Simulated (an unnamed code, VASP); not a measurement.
**Zr3Si2: VASP beside the unnamed code**

Contents of INCAR:

```
SYSTEM = Zr3Si2
ALGO     = Fast           ! electronic algorithm
EDIFF    = 1E-6           ! SCF threshold, eV
ENCUT    = 520            ! plane-wave cutoff, eV
GGA      = PS             ! functional
ISIF     = 2              ! what is computed and relaxed
ISMEAR   = 0              ! smearing method
LASPH    = .TRUE.         ! aspherical terms in the spheres
LCHARG   = .FALSE.        ! write CHGCAR
LREAL    = .FALSE.        ! projectors in reciprocal space
LWAVE    = .FALSE.        ! write WAVECAR
NBANDS   = 55             ! bands
NELM     = 60             ! most SCF steps
PREC     = Accurate       ! precision mode
SIGMA    = 0.15           ! smearing width, eV
```

The input KPOINTS:

```
k-points
0
G
  6 6 12
  0 0 0
```

File POSCAR:

```
Zr3Si2
1.0
    7.0655778226      0.0000000000      0.0000000000
    0.0000000000      7.0655778226      0.0000000000
    0.0000000000      0.0000000000      3.6444907344
Zr Si
6 4
Direct
    0.1744786440      0.6744786440      0.5000000000
    0.8255213560      0.3255213560      0.5000000000
    0.3255213560      0.1744786440      0.5000000000
    0.6744786440      0.8255213560      0.5000000000
   -0.0538543657      0.0174551443      0.0000000000
    0.5000000000      0.5000000000      0.0000000000
    0.6223900172      0.1223900172      0.0000000000
    0.3776099828      0.8776099828      0.0000000000
    0.8776099828      0.6223900172      0.0000000000
    0.1223900172      0.3776099828      0.0000000000
```

Input for the unnamed code:

```yaml
crystal:
  lattice:
    - [7.0655778226, 0.0, 0.0]
    - [0.0, 7.0655778226, 0.0]
    - [0.0, 0.0, 3.6444907344]
  atoms:
    - { symbol: Zr, position: [0.174478644, 0.674478644, 0.5] }
    - { symbol: Zr, position: [0.825521356, 0.325521356, 0.5] }
    - { symbol: Zr, position: [0.325521356, 0.174478644, 0.5] }
    - { symbol: Zr, position: [0.674478644, 0.825521356, 0.5] }
    - { symbol: Zr, position: [-0.0538543657, 0.0174551443, 0.0] }
    - { symbol: Zr, position: [0.5, 0.5, 0.0] }
    - { symbol: Si, position: [0.6223900172, 0.1223900172, 0.0] }
    - { symbol: Si, position: [0.3776099828, 0.8776099828, 0.0] }
    - { symbol: Si, position: [0.8776099828, 0.6223900172, 0.0] }
    - { symbol: Si, position: [0.1223900172, 0.3776099828, 0.0] }
basis:
  ecutwfc: 420
kpoints:
  mp_grid: { grid: [6, 6, 12] }
hamiltonian:
  xc: pbesol
scf:
  occupations: { method: gaussian, width: 0.15 }
output:
  forces: true
  stress: true
  eigenvalues: true
  write_density: true
  write_potential: true
  elf: true
  volumetric_format: npy
```

Alike in both runs: task single point; functional PBEsol; k mesh 6 × 6 × 12; occupations gaussian, width 0.15 eV; no spin polarisation.

```csv
,VASP,unnamed code
version,VASP 6.6.1,unnamed code
potentials or method,"VASP PAW PBE potentials, release 64 (Zr_sv, Si)","scalar-relativistic, plane waves, PAW"
plane-wave cutoff (eV),520,420
valence electrons in the cell,88,88
```

The unnamed code gave:

```
gap on the k mesh at the Fermi level (eV)                     : none
pressure (GPa)                                                : 2.2
traceless stress, the component that is largest in VASP (GPa) : 2.67
rms of the force components (eV/Å)                            : 1.187
```

Problem. Which values does VASP return?

Solution. gap on the k mesh at the Fermi level (eV): none; pressure (GPa): 2.4; traceless stress, the component that is largest in VASP (GPa): 2.69; rms of the force components (eV/Å): 1.192.

VASP's potentials were made for PBE, not for PBEsol. Atom by atom the forces differ by 0.006 eV/Å (rms over components). A gap of «none» marks a metal or a gap that the smearing closes. The functional is the same, so the differences come from potentials, cutoffs and numerics.

Cost of the runs:

|  | VASP | unnamed code |
| --- | --- | --- |
| wall time | not given | 81 s |
| run on | 1 core | 2 threads |
| processor | Intel Xeon 6975P-C (Granite Rapids) | Arm Neoverse V2 |
| launch command | `mpirun -np 1 vasp_std > vasp.out` | `dft run input.yaml --threads 2 --pin off --max-ram 5120MiB --backend cpu --events-out ev --progress --plain --runs-dir out` |

Each run was timed once on a host shared with other jobs, which can slow it. A time includes anything else that the run computed. The unnamed code was a development build. These times show the scale of the cost.
